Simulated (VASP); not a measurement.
# Zn2Sn5N (P1) in VASP: single point with PBE

Aim: the single point of Zn2Sn5N with PBE.

Everything below comes from runs of VASP 6.6.1. Logs are shortened: lines on timing, memory, paths and dates and some standing lists are left out, and cuts for length are marked.

### 1 The cell of the first run

The typed cell holds 8 atoms: a = 3.560 Å, b = 3.559 Å, c = 14.590 Å, α = 90.01°, β = 90.04°, γ = 89.98°.

### 2 Single point, PBE

File INCAR:

```
SYSTEM = Zn2Sn5N
PREC = Accurate ; ENCUT = 520
EDIFF = 1E-6 ; ISMEAR = 0
SIGMA = 0.2 ; LREAL = .FALSE.
LASPH = .TRUE. ; NELM = 60
ALGO = Normal ; ISIF = 2
LWAVE = .FALSE. ; LCHARG = .FALSE.
GGA = PE ; NBANDS = 60
```

File KPOINTS:

```
regular mesh
0
G
  6 6 2
  0 0 0
```

File POSCAR:

```
Zn2Sn5N
1.0
    3.5596670647      0.0006248867      0.0005048969
    0.0006504803      3.5589594423     -0.0031211273
   -0.0112801110      0.0095923955     14.5899393645
Zn Sn N
2 5 1
Direct
    0.0003106704      0.4998144095     -0.0580029164
    0.5005929856     -0.0002954685      0.0579544957
   -0.0004948586     -0.0002087147      0.3534053362
   -0.0001611156      0.0002260592      0.6466074592
    0.5000033152      0.5004591545      0.7835427458
    0.4994440869      0.4997859242      0.2164611778
    0.4999384488      0.5003850607      0.5000589383
    0.0003664674     -0.0001664249     -0.0000272368
```

Potentials or basis: VASP PAW PBE potentials, release 64 (Zn, Sn_d, N).

Launch:

```bash
> cat potpaw_PBE.64/Zn/POTCAR potpaw_PBE.64/Sn_d/POTCAR potpaw_PBE.64/N/POTCAR > POTCAR
> mpirun -np 1 vasp_std > vasp.out
```

OUTCAR:

```text
SYSTEM = Zn2Sn5N
   PREC = Accurate
   ENCUT = 520
   EDIFF = 1E-6
   ISMEAR = 0
   LREAL = .FALSE.
   LASPH = .TRUE.
   NELM = 60
   ISIF = 2
   GGA = PE

 ion  position               nearest neighbor table
   1  0.000  0.500  0.942-   8 1.97   8 1.97   5 2.92   5 2.92   2 3.03   2 3.03   2 3.03   2 3.03

   2  0.501  1.000  0.058-   8 1.97   8 1.97   6 2.92   6 2.92   1 3.03   1 3.03   1 3.03   1 3.03

   3  1.000  1.000  0.353-   6 3.21   6 3.21   6 3.21   6 3.21   7 3.30   7 3.30   7 3.30   7 3.30

   4  1.000  0.000  0.647-   5 3.21   5 3.21   5 3.21   5 3.21   7 3.30   7 3.30   7 3.30   7 3.30

   5  0.500  0.500  0.784-   1 2.92   1 2.92   4 3.21   4 3.21   4 3.21   4 3.21
   6  0.499  0.500  0.216-   2 2.92   2 2.92   3 3.21   3 3.21   3 3.21   3 3.21
   7  0.500  0.500  0.500-   4 3.30   4 3.30   3 3.30   4 3.30   3 3.30   3 3.30   4 3.30   3 3.30

   8  0.000  1.000  1.000-   1 1.97   1 1.97   2 1.97   2 1.97

  LATTYP: Found a triclinic cell.
 ALAT       =     5.0327285845
 B/A-ratio  =     0.7071632834
 C/A-ratio  =     2.9836165613
 COS(alpha) =     0.0001285092
 COS(beta)  =     0.1673322637
 COS(gamma) =     0.7069099312

  Lattice vectors:

 A1 = (  -3.5590165844,   3.5583345556,  -0.0036260242)
 A2 = (   0.0006504803,   3.5589594423,  -0.0031211273)
 A3 = (  -3.5483869537,  -0.0102172822, -14.5904442614)

Analysis of symmetry for initial positions (statically):
=====================================================================
 Subroutine PRICEL returns:
 Original cell was already a primitive cell.

 Routine SETGRP: Setting up the symmetry group for a
 triclinic supercell.

 Subroutine GETGRP returns: Found  1 space group operations
 (whereof  1 operations were pure point group operations)
 out of a pool of  2 trial point group operations.

The static configuration has the point symmetry C_1 .

Analysis of symmetry for dynamics (positions and initial velocities):
=====================================================================
 Subroutine PRICEL returns:
 Original cell was already a primitive cell.

 Routine SETGRP: Setting up the symmetry group for a
 triclinic supercell.

 Subroutine GETGRP returns: Found  1 space group operations
 (whereof  1 operations were pure point group operations)
 out of a pool of  2 trial point group operations.

The dynamic configuration has the point symmetry C_1 .

 Subroutine INISYM returns: Found  1 space group operations
 (whereof  1 operations are pure point group operations),
 and found     1 'primitive' translations

----------------------------------------------------------------------------------------

                                     Primitive cell

  volume of cell :     184.8358

  direct lattice vectors                    reciprocal lattice vectors
     3.559667065  0.000624887  0.000504897     0.280925127 -0.000051155  0.000217229
     0.000650480  3.558959442 -0.003121127    -0.000049299  0.280980852 -0.000184774
    -0.011280111  0.009592395 14.589939364    -0.000009732  0.000060110  0.068540334

  length of vectors
     3.559667155  3.558960870 14.589946878     0.280925216  0.280980917  0.068540361

  position of ions in fractional coordinates (direct lattice)
     0.000310670  0.499814409  0.941997084
     0.500592986  0.999704532  0.057954496
     0.999505141  0.999791285  0.353405336
     0.999838884  0.000226059  0.646607459
     0.500003315  0.500459154  0.783542746
     0.499444087  0.499785924  0.216461178
     0.499938449  0.500385061  0.500058938
     0.000366467  0.999833575  0.999972763

  ion indices of the primitive-cell ions
   primitive index   ion index
                 1           1
                 2           2
                 3           3
                 4           4
                 5           5
                 6           6
                 7           7
                 8           8

----------------------------------------------------------------------------------------

 KPOINTS: regular mesh

Automatic generation of k-mesh.
 Grid dimensions read from file:
 generate k-points for:    6    6    2

 Generating k-lattice:

  Cartesian coordinates                     Fractional coordinates (reciprocal lattice)
     0.046820855 -0.000008526  0.000036205     0.166666667  0.000000000 -0.000000000
    -0.000008216  0.046830142 -0.000030796    -0.000000000  0.166666667  0.000000000
    -0.000004866  0.000030055  0.034270167     0.000000000 -0.000000000  0.500000000

  Length of vectors
     0.046820869  0.046830153  0.034270180

  Shift w.r.t. Gamma in fractional coordinates (k-lattice)
     0.000000000  0.000000000  0.000000000

 Subroutine IBZKPT returns following result:
 ===========================================

 Found     40 irreducible k-points:

 Following reciprocal coordinates:
            Coordinates               Weight
  0.000000  0.000000  0.000000      1.000000
  0.166667  0.000000  0.000000      2.000000
  0.333333  0.000000  0.000000      2.000000
  0.500000  0.000000  0.000000      1.000000
  0.000000  0.166667  0.000000      2.000000
  0.166667  0.166667  0.000000      2.000000
[... 16 lines left out ...]
  0.333333  0.000000  0.500000      2.000000
  0.500000  0.000000  0.500000      1.000000
 [... further k-points ...]
   k-points           NKPTS =     40   k-points in BZ     NKDIM =     40   number of bands    NBANDS=     60
   number of dos      NEDOS =    301   number of ions     NIONS =      8
   total plane-waves  NPLWV =  87808
   dimension x,y,z NGX =    28 NGY =   28 NGZ =  112
   dimension x,y,z NGXF=    56 NGYF=   56 NGZF=  224
   ions per type =               2   5   1
   NGX,Y,Z   is equivalent  to a cutoff of  13.08, 13.08, 12.76 a.u.
   NGXF,Y,Z  is equivalent  to a cutoff of  26.15, 26.16, 25.52 a.u.
 SYSTEM =  Zn2Sn5N
   PREC   = accura    normal or accurate (medium, high low for compatibility)
   ISTART =      0    job   : 0-new  1-cont  2-samecut
   ICHARG =      2    charge: 1-file 2-atom 10-const
   ISPIN  =      1    spin polarized calculation?
   LNONCOLLINEAR =      F non collinear calculations
   LSORBIT =      F    spin-orbit coupling
   LASPH  =      T    aspherical Exc in radial PAW
   ENCUT  =  520.0 eV  38.22 Ry    6.18 a.u.   6.62  6.62 27.13*2*pi/ulx,y,z
   NELM   =     60;   NELMIN=  2; NELMDL= -5     # of ELM steps
   EDIFF  = 0.1E-05   stopping-criterion for ELM
   LREAL  =      F    real-space projection
   EDIFFG = 0.1E-04   stopping-criterion for IOM
   NSW    =      0    number of steps for IOM
   IBRION =     -1    ionic relax: 0-MD 1-quasi-New 2-CG
   NFREE  =      0    steps in history (QN), initial steepest desc. (CG)
   ISIF   =      2    stress and relaxation
   ISYM   =      2    0-nonsym 1-usesym 2-fastsym
   POTIM  = 0.5000    time-step for ionic-motion
   TEBEG  =    0.0;   TEEND  =   0.0 temperature during run
   PSTRESS=    0.0 pullay stress
   NELECT =      99.0000    total number of electrons
   NUPDOWN=      -1.0000    fix difference up-down
   EMIN   =  10.00;   EMAX   =-10.00  energy-range for DOS
   EFERMI =   0.00;   METHOD = LEGACY
   ISMEAR =     0;   SIGMA  =   0.20  broadening in eV -4-tet -1-fermi 0-gaus
   EFERMI_NEDOS =   21; number of points for ismear=-14 and -15
   IALGO  =     38    algorithm
   IMIX   =      4    mixing-type and parameters
     AMIX     =   0.40;   BMIX     =  1.00
     AMIX_MAG =   1.60;   BMIX_MAG =  1.00
  volume/ion in A,a.u.               =      23.10       155.92
  Fermi-wavevector in a.u.,A,eV,Ry     =   1.329509  2.512407 24.049566  1.767593
  Thomas-Fermi vector in A             =   2.458666
   LORBIT       =      0    0 simple, 1 ext, 2 COOP (PROOUT), +10 PAW based schemes
   GGA     = PE    functional components
   LHFCALC =     F    Hartree Fock is set to
   AEXX    =    0.0000 exact exchange contribution
   IVDW    =     0    specifies the selected vdW correction
   LEPSILON=     F    determine dielectric tensor
   LRPA    =     F    only Hartree local field effects (RPA)
 non-spin polarized calculation
 Gauss-broadening in eV      SIGMA  =   0.20
  energy-cutoff  :      520.00
  volume of cell :      184.84
 maximum number of plane-waves:      5034
 NGX is ok and might be reduce to    28

 number of electron      99.0000021 magnetization

 Free energy of the ion-electron system (eV)
  ---------------------------------------------------
  ext. energy  EPLUGINS =         0.00000000
  ---------------------------------------------------
  free energy    TOTEN  =       -28.70273981 eV

  energy without entropy =      -28.63171523  energy(sigma->0) =      -28.66722752

 E-fermi :   6.2627     XC(G=0): -10.2429

 val. band max:        6.2407295519   @ k =   0.3333   0.5000   0.0000
 cond. band min:       6.3172492693   @ k =   0.3333   0.3333   0.5000
 fundamental gap:      0.0765197174
 Fermi energy:         6.2626637708

 k-point     1 :       0.0000    0.0000    0.0000
  band No.  band energies     occupation
      1     -15.2956      2.00000
      2     -15.2655      2.00000
      3     -15.2513      2.00000
      4     -15.2510      2.00000
      5     -15.2334      2.00000
      6     -15.2211      2.00000
[... 52 lines left out ...]
     59      11.3034      0.00000
     60      11.3813      0.00000

 k-point     2 :       0.1667    0.0000    0.0000
  band No.  band energies     occupation
      1     -15.2786      2.00000
      2     -15.2517      2.00000
      3     -15.2511      2.00000
      4     -15.2505      2.00000
      5     -15.2254      2.00000
      6     -15.2175      2.00000
[... 52 lines left out ...]
     59      11.5498      0.00000
     60      11.8325      0.00000

 k-point     3 :       0.3333    0.0000    0.0000
  band No.  band energies     occupation
      1     -15.2586      2.00000
      2     -15.2555      2.00000
      3     -15.2517      2.00000
      4     -15.2499      2.00000
      5     -15.2125      2.00000
      6     -15.1937      2.00000
[... 1312 lines left out ...]
     59      11.5266      0.00000
     60      12.0011      0.00000

 k-point    24 :       0.5000    0.0000    0.5000
  band No.  band energies     occupation
      1     -15.2605      2.00000
      2     -15.2594      2.00000
      3     -15.2520      2.00000
      4     -15.2512      2.00000
      5     -15.1981      2.00000
      6     -15.1887      2.00000
[... 52 lines left out ...]
     59      10.9810      0.00000
     60      10.9907      0.00000

 [... further k-points ...]

------------------------ aborting loop because EDIFF is reached ----------------------------------------

  FORCE on cell =-STRESS in cart. coord.  units (eV):
  Direction    XX          YY          ZZ          XY          YZ          ZX
  --------------------------------------------------------------------------------------
  -------------------------------------------------------------------------------------
  Total        0.1446400      0.1672690      0.0629663      0.0004867      0.0025858      0.0071067
  in kB        1.2537550      1.4499058      0.5457989      0.0042187      0.0224139      0.0616014
  external PRESSURE =       1.0831532 kB  Pullay stress =       0.0000000 kB

 VOLUME and BASIS-vectors are now :
 -----------------------------------------------------------------------------
  energy-cutoff  :      520.00
  volume of cell :      184.84
      direct lattice vectors                 reciprocal lattice vectors
     3.559667065  0.000624887  0.000504897     0.280925127 -0.000051155  0.000217229
     0.000650480  3.558959442 -0.003121127    -0.000049299  0.280980852 -0.000184774
    -0.011280111  0.009592395 14.589939364    -0.000009732  0.000060110  0.068540334

 POSITION                                       TOTAL-FORCE (eV/Angst)
 -----------------------------------------------------------------------------------
     -0.00919      1.78786     13.74212        -0.000252     -0.002454     -0.044806
      1.78194      3.55878      0.84269        -0.002040      0.001151      0.044626
      3.55457      3.56223      5.15355         0.000696      0.000659      0.004803
      3.55180      0.00763      9.43447         0.001429      0.000909     -0.003775
      1.77133      1.78894     11.43053        -0.000449     -0.001265      0.008100
      1.77574      1.78111      3.15685         0.000202      0.000774     -0.009240
      1.77430      1.78596      7.29452        -0.001363     -0.001186     -0.001299
     -0.00932      3.56796     14.58642         0.001777      0.001412      0.001590
 -----------------------------------------------------------------------------------
    total drift:                                0.000428     -0.000193     -0.000065

  FREE ENERGIE OF THE ION-ELECTRON SYSTEM (eV)
  ---------------------------------------------------
  free  energy   TOTEN  =       -28.7027398085 eV

  energy  without entropy=      -28.6317152331  energy(sigma->0) =      -28.66722752
```

It took 16 min on 1 thread of Intel Xeon (Emerald Rapids), shared host; peak memory 0.52 GiB.

What came out:

| Item | Value |
| --- | --- |
| Free energy | -28.7027 eV |
| Pressure | 0.1 GPa |
| Largest force | 0.045 eV/Å |
| Band gap on the k mesh | zero (an odd number of electrons rules out a gap without spin polarisation) |

Forces on the atoms (eV/Å):
```
Zn   0.000 -0.002 -0.045
Zn  -0.002  0.001  0.045
Sn   0.001  0.001  0.005
Sn   0.001  0.001 -0.004
Sn   0.000 -0.001  0.008
Sn   0.000  0.001 -0.009
Sn  -0.001 -0.001 -0.001
N    0.002  0.001  0.002
```

Caveat: spin-orbit coupling is left out, which moves the levels of the heavy elements.

The gap in the log of VASP goes by the Fermi energy; the results here count the filled bands.